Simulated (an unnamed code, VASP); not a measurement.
NaI2: VASP beside the unnamed code

Contents of INCAR:

```
ALGO = Normal
DIPOL = 0.5 0.5 0.500
EDIFF = 1E-7
ENCUT = 520
GGA = PE
IDIPOL = 3
ISIF = 2
ISMEAR = 0
LASPH = True
LCHARG = False
LDIPOL = True
LREAL = False
LWAVE = False
NBANDS = 18
NELM = 80
PREC = Accurate
SIGMA = 0.1
```

File KPOINTS:

```
k-points
0
Gamma
  6 6 1
```

POSCAR

```
NaI2
1.0
    3.4847864700      0.0000000000      0.0000000000
    0.0000000000      3.4847864700      0.0000000000
    0.0000000000      0.0000000000     18.0000000000
Na I
1 2
Direct
    0.0000000000      0.0000000000      0.5000000000
    0.5000000000      0.5000000000      0.5941069800
    0.5000000000      0.5000000000      0.4058930200
```

Input for the unnamed code:

```yaml
crystal:
  lattice:
    - [3.48478647, 0.0, 0.0]
    - [0.0, 3.48478647, 0.0]
    - [0.0, 0.0, 18.0]
  atoms:
    - { symbol: Na, position: [0.0, 0.0, 0.5] }
    - { symbol: I, position: [0.5, 0.5, 0.59410698] }
    - { symbol: I, position: [0.5, 0.5, 0.40589302] }
  periodic: [true, true, false]
basis:
  ecutwfc: 420
kpoints:
  mp_grid: { grid: [6, 6, 1] }
hamiltonian:
  xc: pbe
scf:
  occupations: { method: gaussian, width: 0.1 }
  lower_state_search: "off"
output:
  forces: true
  stress: true
  eigenvalues: true
```

Change from the starting cell: species swapped into a sheet of the NdI2 type.

Alike in both runs: task single point; functional PBE; k mesh 6 × 6 × 1; occupations gaussian, width 0.1 eV; no spin polarisation.

|  | VASP | unnamed code |
| --- | --- | --- |
| version | VASP 6.6.1 | unnamed code |
| potentials or method | VASP PAW PBE potentials, release 64 (Na_pv, I) | scalar-relativistic, plane waves, PAW |
| plane-wave cutoff (eV) | 520 | 420 |
| valence electrons in the cell | 21 | 43 |

|  | VASP | unnamed code | unnamed code less VASP |
| --- | --- | --- | --- |
| gap on the k mesh at the Fermi level (eV) | none | none | - |
| rms of the force components (eV/Å) | 0.944 | 0.941 | -0.0033 |

Atom by atom the forces differ by 0.003 eV/Å (rms over components). A gap of «none» marks a metal or a gap that the smearing closes. The functional is the same, so the differences come from potentials, cutoffs and numerics. VASP's potentials hold 21 valence electrons a cell and the unnamed code's 43, so a difference there can come from the potentials and not from the codes. The unnamed code's warnings: slab cell height set.

Neither program's run includes spin-orbit coupling.

Time and hardware:

|  | VASP | unnamed code |
| --- | --- | --- |
| wall time | not given | 13 s |
| run on | 1 core | 1 thread |
| processor | Intel Xeon 6975P-C (Granite Rapids) | Arm Neoverse N1 |
| launch command | `mpirun -np 1 vasp_std > vasp.out` | `dft run input.yaml --threads 1 --pin off --max-ram 2048MiB --backend cpu --events-out ev --progress --plain --runs-dir out` |

Each run was timed once on a shared host, so it is rough. A time includes anything else that the run computed. The unnamed code was a development build. These times show the scale of the cost.
